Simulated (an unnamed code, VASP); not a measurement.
# Ca: VASP beside the unnamed code

```xyz
3
Lattice="1.7116 0.9882 9.0710 -1.7116 0.9882 9.0710 0.0000 -1.9764 9.0710" Properties=species:S:1:pos:R:3 pbc="T T T"
Ca    0.0000    0.0000    0.0000
Ca    0.0000    0.0000    5.8231
Ca    0.0000    0.0000   21.3899
```

Alike in both runs: task single point; functional PBE; k mesh 6 × 6 × 6; occupations gaussian, width 0.1 eV; no spin polarisation.

```csv
,VASP,unnamed code
version,VASP 6.6.1,unnamed code
potentials or method,"VASP PAW PBE potentials, release 64 (Ca_sv)","scalar-relativistic, plane waves, PAW"
plane-wave cutoff (eV),520,420
valence electrons in the cell,30,30
```

|  | VASP | unnamed code | unnamed code less VASP |
| --- | --- | --- | --- |
| gap on the k mesh at the Fermi level (eV) | none | none | - |
| pressure (GPa) | 9.8 | 9.8 | -0.03 |
| traceless stress, the component that is largest in VASP (GPa) | -1.68 | -1.68 | +0.002 |
| rms of the force components (eV/Å) | 0.673 | 0.672 | -0.0015 |

Atom by atom the forces differ by 0.001 eV/Å (rms over components). A gap of «none» marks a metal or a gap that the smearing closes.

How long it took:

- unnamed code: 5.6 s of wall time on 1 thread (processor not recorded), started by `dft run input.yaml --threads 1 --pin off --max-ram 1331MiB --backend cpu --events-out ev --progress --plain --runs-dir out`.

Each time is that of a single run on a shared host, so it is rough. A run may also have computed things that aren't shown. The unnamed code was a development build. These times show the scale of the cost.
